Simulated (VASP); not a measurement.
Runs of VASP 6.6.1 on Ga3Sb. The typed cell holds 4 atoms: a = 5.707 Å, b = 5.657 Å, c = 5.623 Å, α = 135.09°, β = 134.74°, γ = 65.87°. 

```csv
k mesh,gap on the mesh (eV),pressure (GPa),largest force (eV/Å)
1 × 1 × 1,0.17,(a),2.55
2 × 2 × 2,none,2.3,0.37
6 × 6 × 6,none,-3.0,0.33
4 × 4 × 4,none,-3.5,0.24
4 × 4 × 6,none,-3.0,0.25
2 × 2 × 4,none,(b),0.25
```

Alike in all rows: task single point; level PBEsol; potentials or basis VASP PAW PBE potentials, release 64 (Ga_d, Sb); no spin polarisation; cell as given; cutoff (eV) 520; smearing gaussian 0.1 eV.

**Question.** Fill in the values left out.

**Answer.** (a) 24.2; (b) -1.5.

Caveats: some runs use coarse meshes; the PAW data sets were made with another functional, which shifts forces and pressure a little; spin-orbit coupling is left out, which moves the levels of the heavy elements.

A k mesh can miss the band edges, and the runs leave out spin-orbit coupling on Ga, Sb.

A gap of «none» marks levels without a gap at the run's occupations.

Timing: 6 timed runs behind this (PBEsol single point; inputs of 4 atoms) needed 30 s to 12 min of wall time each (median 2.4 min), on one MPI rank of Intel Xeon Platinum 8259CL (Skylake/Cascade Lake). Launch command of the longest: `mpirun -np 1 vasp_std > vasp.out`. The hosts were shared with other jobs, which can slow a run.
